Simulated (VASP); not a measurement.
# K (Im-3m) in VASP: relaxation of cell and atoms with PBEsol

Aim: the relaxation of cell and atoms of K with PBEsol.

Program: VASP 6.6.1. These are calculated values, not measurements. Logs are shortened: lines on timing, memory, paths and dates and some standing lists are left out, and cuts for length are marked.

### 1 The cell of the first run

The structure is cubic, space group Im-3m (No. 229). Conventional cell: a = 5.225 Å, b = 5.225 Å, c = 5.225 Å, α = 90.00°, β = 90.00°, γ = 90.00°.

### 2 Relaxation of cell and atoms, PBEsol

INCAR

```
SYSTEM = K
ALGO = Normal
EDIFF = 1E-7
EDIFFG = -0.005
ENCUT = 500
GGA = PS
GGA_COMPAT = .FALSE.
IBRION = 2
ISIF = 3
ISMEAR = -1
LASPH = .TRUE.
LCHARG = .FALSE.
LREAL = .FALSE.
LWAVE = .FALSE.
NELM = 120
NELMIN = 4
NSW = 60
PREC = Accurate
SIGMA = 0.05
```

KPOINTS

```
k-points
0
G
  12 12 12
  0 0 0
```

POSCAR

```
K
1.0
   -2.6125014308      2.6125014308      2.6125014308
    2.6125014308     -2.6125014308      2.6125014308
    2.6125014308      2.6125014308     -2.6125014308
K
1
Direct
    0.0000000000      0.0000000000      0.0000000000
```

Potentials or basis: VASP PAW PBE potentials, release 64 (K_sv).

On the command line:

```bash
$ cat potpaw_PBE.64/K_sv/POTCAR > POTCAR
$ mpirun -np 1 vasp_std > vasp.out
```

OUTCAR:

```text
SYSTEM = K
   EDIFF = 1E-7
   EDIFFG = -0.005
   ENCUT = 500
   GGA = PS
   IBRION = 2
   ISIF = 3
   ISMEAR = -1
   LASPH = .TRUE.
   LREAL = .FALSE.
   NELM = 120
   NELMIN = 4
   NSW = 60
   PREC = Accurate

 ion  position               nearest neighbor table
   1  0.000  0.000  0.000-

  LATTYP: Found a body centered cubic cell.
 ALAT       =     5.2250028616

  Lattice vectors:

 A1 = (  -2.6125014308,   2.6125014308,   2.6125014308)
 A2 = (   2.6125014308,  -2.6125014308,   2.6125014308)
 A3 = (   2.6125014308,   2.6125014308,  -2.6125014308)

Analysis of symmetry for initial positions (statically):
=====================================================================
 Subroutine PRICEL returns:
 Original cell was already a primitive cell.

 Routine SETGRP: Setting up the symmetry group for a
 body centered cubic supercell.

 Subroutine GETGRP returns: Found 48 space group operations
 (whereof 48 operations were pure point group operations)
 out of a pool of 48 trial point group operations.

The static configuration has the point symmetry O_h .

Analysis of symmetry for dynamics (positions and initial velocities):
=====================================================================
 Subroutine PRICEL returns:
 Original cell was already a primitive cell.

 Routine SETGRP: Setting up the symmetry group for a
 body centered cubic supercell.

 Subroutine GETGRP returns: Found 48 space group operations
 (whereof 48 operations were pure point group operations)
 out of a pool of 48 trial point group operations.

The dynamic configuration has the point symmetry O_h .

 Subroutine INISYM returns: Found 48 space group operations
 (whereof 48 operations are pure point group operations),
 and found     1 'primitive' translations

----------------------------------------------------------------------------------------

                                     Primitive cell

  volume of cell :      71.3230

  direct lattice vectors                    reciprocal lattice vectors
    -2.612501431  2.612501431  2.612501431     0.000000000  0.191387455  0.191387455
     2.612501431 -2.612501431  2.612501431     0.191387455  0.000000000  0.191387455
     2.612501431  2.612501431 -2.612501431     0.191387455  0.191387455  0.000000000

  length of vectors
     4.524985213  4.524985213  4.524985213     0.270662735  0.270662735  0.270662735

  position of ions in fractional coordinates (direct lattice)
     0.000000000  0.000000000  0.000000000

  ion indices of the primitive-cell ions
   primitive index   ion index
                 1           1

----------------------------------------------------------------------------------------

 KPOINTS: k-points

Automatic generation of k-mesh.
 Grid dimensions read from file:
 generate k-points for:   12   12   12

 Generating k-lattice:

  Cartesian coordinates                     Fractional coordinates (reciprocal lattice)
     0.000000000  0.015948955  0.015948955     0.083333333  0.000000000  0.000000000
     0.015948955  0.000000000  0.015948955     0.000000000  0.083333333  0.000000000
     0.015948955  0.015948955  0.000000000     0.000000000  0.000000000  0.083333333

  Length of vectors
     0.022555228  0.022555228  0.022555228

  Shift w.r.t. Gamma in fractional coordinates (k-lattice)
     0.000000000  0.000000000  0.000000000

 Subroutine IBZKPT returns following result:
 ===========================================

 Found     72 irreducible k-points:

 Following reciprocal coordinates:
            Coordinates               Weight
  0.000000  0.000000  0.000000      1.000000
  0.083333  0.000000  0.000000     12.000000
  0.166667  0.000000  0.000000     12.000000
  0.250000  0.000000  0.000000     12.000000
  0.333333  0.000000  0.000000     12.000000
  0.416667  0.000000  0.000000     12.000000
[... 16 lines left out ...]
  0.333333  0.083333  0.083333     24.000000
  0.416667  0.083333  0.083333     12.000000
 [... further k-points ...]
   k-points           NKPTS =     72   k-points in BZ     NKDIM =     72   number of bands    NBANDS=      8
   number of dos      NEDOS =    301   number of ions     NIONS =      1
   total plane-waves  NPLWV =  46656
   dimension x,y,z NGX =    36 NGY =   36 NGZ =   36
   dimension x,y,z NGXF=    72 NGYF=   72 NGZF=   72
   ions per type =               1
   NGX,Y,Z   is equivalent  to a cutoff of  13.23, 13.23, 13.23 a.u.
   NGXF,Y,Z  is equivalent  to a cutoff of  26.45, 26.45, 26.45 a.u.
 SYSTEM =  K
   PREC   = accura    normal or accurate (medium, high low for compatibility)
   ISTART =      0    job   : 0-new  1-cont  2-samecut
   ICHARG =      2    charge: 1-file 2-atom 10-const
   ISPIN  =      1    spin polarized calculation?
   LNONCOLLINEAR =      F non collinear calculations
   LSORBIT =      F    spin-orbit coupling
   LASPH  =      T    aspherical Exc in radial PAW
   ENCUT  =  500.0 eV  36.75 Ry    6.06 a.u.   8.25  8.25  8.25*2*pi/ulx,y,z
   NELM   =    120;   NELMIN=  4; NELMDL= -5     # of ELM steps
   EDIFF  = 0.1E-06   stopping-criterion for ELM
   LREAL  =      F    real-space projection
   EDIFFG = -.5E-02   stopping-criterion for IOM
   NSW    =     60    number of steps for IOM
   IBRION =      2    ionic relax: 0-MD 1-quasi-New 2-CG
   NFREE  =      1    steps in history (QN), initial steepest desc. (CG)
   ISIF   =      3    stress and relaxation
   ISYM   =      2    0-nonsym 1-usesym 2-fastsym
   POTIM  = 0.5000    time-step for ionic-motion
   TEBEG  =    0.0;   TEEND  =   0.0 temperature during run
   PSTRESS=    0.0 pullay stress
   NELECT =       9.0000    total number of electrons
   NUPDOWN=      -1.0000    fix difference up-down
   EMIN   =  10.00;   EMAX   =-10.00  energy-range for DOS
   EFERMI =   0.00;   METHOD = LEGACY
   ISMEAR =    -1;   SIGMA  =   0.05  broadening in eV -4-tet -1-fermi 0-gaus
   EFERMI_NEDOS =   21; number of points for ismear=-14 and -15
   IALGO  =     38    algorithm
   IMIX   =      4    mixing-type and parameters
     AMIX     =   0.40;   BMIX     =  1.00
     AMIX_MAG =   1.60;   BMIX_MAG =  1.00
  volume/ion in A,a.u.               =      71.32       481.31
  Fermi-wavevector in a.u.,A,eV,Ry     =   0.821131  1.551713  9.173812  0.674256
  Thomas-Fermi vector in A             =   1.932236
   LORBIT       =      0    0 simple, 1 ext, 2 COOP (PROOUT), +10 PAW based schemes
   GGA     = PS    functional components
   LHFCALC =     F    Hartree Fock is set to
   AEXX    =    0.0000 exact exchange contribution
   IVDW    =     0    specifies the selected vdW correction
   LEPSILON=     F    determine dielectric tensor
   LRPA    =     F    only Hartree local field effects (RPA)
 conjugate gradient relaxation of ions
 non-spin polarized calculation
  energy-cutoff  :      500.00
  volume of cell :       71.32
 maximum number of plane-waves:      1865
 NGX is ok and might be reduce to    36

--------------------------------------- Ionic step        1  -------------------------------------------

 number of electron       9.0000000 magnetization

 Free energy of the ion-electron system (eV)
  ---------------------------------------------------
  ext. energy  EPLUGINS =         0.00000000
  ---------------------------------------------------
  free energy    TOTEN  =        -1.13574458 eV

  energy without entropy =       -1.12846585  energy(sigma->0) =       -1.13210522

------------------------ aborting loop because EDIFF is reached ----------------------------------------

  FORCE on cell =-STRESS in cart. coord.  units (eV):
  Direction    XX          YY          ZZ          XY          YZ          ZX
  --------------------------------------------------------------------------------------
  -------------------------------------------------------------------------------------
  Total       -0.0126921     -0.0126921     -0.0126921      0.0000000      0.0000000      0.0000000
  in kB       -0.2851107     -0.2851107     -0.2851107      0.0000000      0.0000000      0.0000000
  external PRESSURE =      -0.2851107 kB  Pullay stress =       0.0000000 kB
[... 55 lines left out ...]
  energy  without entropy=       -1.1284907884  energy(sigma->0) =       -1.13212805

--------------------------------------- Ionic step        3  -------------------------------------------

 number of electron       9.0000000 magnetization

 Free energy of the ion-electron system (eV)
  ---------------------------------------------------
  ext. energy  EPLUGINS =         0.00000000
  ---------------------------------------------------
  free energy    TOTEN  =        -1.13579425 eV

  energy without entropy =       -1.12853229  energy(sigma->0) =       -1.13216327

 E-fermi :  -0.0963     XC(G=0):  -5.7921

 val. band max:       -0.1192860821   @ k =   0.2500   0.2500   0.0000
 cond. band min:      -0.0528396233   @ k =   0.3333   0.1667   0.0000
 fundamental gap:      0.0664464588
 Fermi energy:        -0.0962898734

 k-point     1 :       0.0000    0.0000    0.0000
  band No.  band energies     occupation
      1     -32.0540      2.00000
      2     -15.5609      2.00000
      3     -15.5609      2.00000
      4     -15.5609      2.00000
      5      -2.2978      2.00000
      6       4.2481      0.00000
      7       4.2481      0.00000
      8       4.2481      0.00000
[... 243 lines left out ...]
 k-point    24 :       0.4167    0.0833    0.0833
  band No.  band energies     occupation
      1     -32.0489      2.00000
      2     -15.6339      2.00000
      3     -15.5902      2.00000
      4     -15.5658      2.00000
      5       0.5371      0.00001
      6       0.7050      0.00000
      7       2.7022      0.00000
      8       4.6351      0.00000

 [... further k-points ...]

------------------------ aborting loop because EDIFF is reached ----------------------------------------

  FORCE on cell =-STRESS in cart. coord.  units (eV):
  Direction    XX          YY          ZZ          XY          YZ          ZX
  --------------------------------------------------------------------------------------
  -------------------------------------------------------------------------------------
  Total       -0.0004627     -0.0004627     -0.0004627      0.0000000     -0.0000000      0.0000000
  in kB       -0.0104705     -0.0104705     -0.0104705      0.0000000     -0.0000000      0.0000000
  external PRESSURE =      -0.0104705 kB  Pullay stress =       0.0000000 kB
[... 16 lines left out ...]
  FREE ENERGIE OF THE ION-ELECTRON SYSTEM (eV)
  ---------------------------------------------------
  free  energy   TOTEN  =        -1.1357942452 eV

  energy  without entropy=       -1.1285322854  energy(sigma->0) =       -1.13216327

 reached required accuracy - stopping structural energy minimisation
```

Wall time 63 s (1 thread of Intel Xeon 8481C, shared host); peak memory 0.23 GiB.

Results:

| Item | Value |
| --- | --- |
| Free energy | -1.1358 eV |
| Relaxed volume | 70.80 Å³/atom |
| Relaxed cell | a = 4.514 Å, b = 4.514 Å, c = 4.514 Å, α = 109.47°, β = 109.47°, γ = 109.47° |
| Space group after relaxing (to 0.1 Å) | Im-3m (No. 229) |
| Energy gained by relaxing | 0.0 meV/atom |
| Ionic steps | 3 |
| Pressure after relaxing | 0.0 GPa |
| Band gap on the k mesh | zero (an odd number of electrons rules out a gap without spin polarisation) |

Final structure:
```
K
1.0
    -2.60610    2.60610    2.60610
     2.60610   -2.60610    2.60610
     2.60610    2.60610   -2.60610
K
1
Direct
  0.00000 0.00000 0.00000
```

Levels at points of the mesh, in eV from the Fermi level:
| k point | band 1 | band 2 | band 3 | band 4 | band 5 | band 6 | band 7 | band 8 |
| --- | --- | --- | --- | --- | --- | --- | --- | --- |
| (0.00, 0.00, 0.00) | -31.96 | -15.46 | -15.46 | -15.46 | -2.20 | 4.34 | 4.34 | 4.34 |
| (0.50, 0.00, 0.00) | -31.95 | -15.54 | -15.49 | -15.46 | 0.45 | 0.72 | 3.19 | 4.97 |
| (0.50, 0.50, 0.50) | -31.95 | -15.52 | -15.52 | -15.52 | 1.67 | 1.67 | 3.58 | 3.58 |

Caveat: the PAW data sets were made with another functional, which shifts forces and pressure a little.

The gap in the log of VASP goes by the Fermi energy; the results here count the filled bands.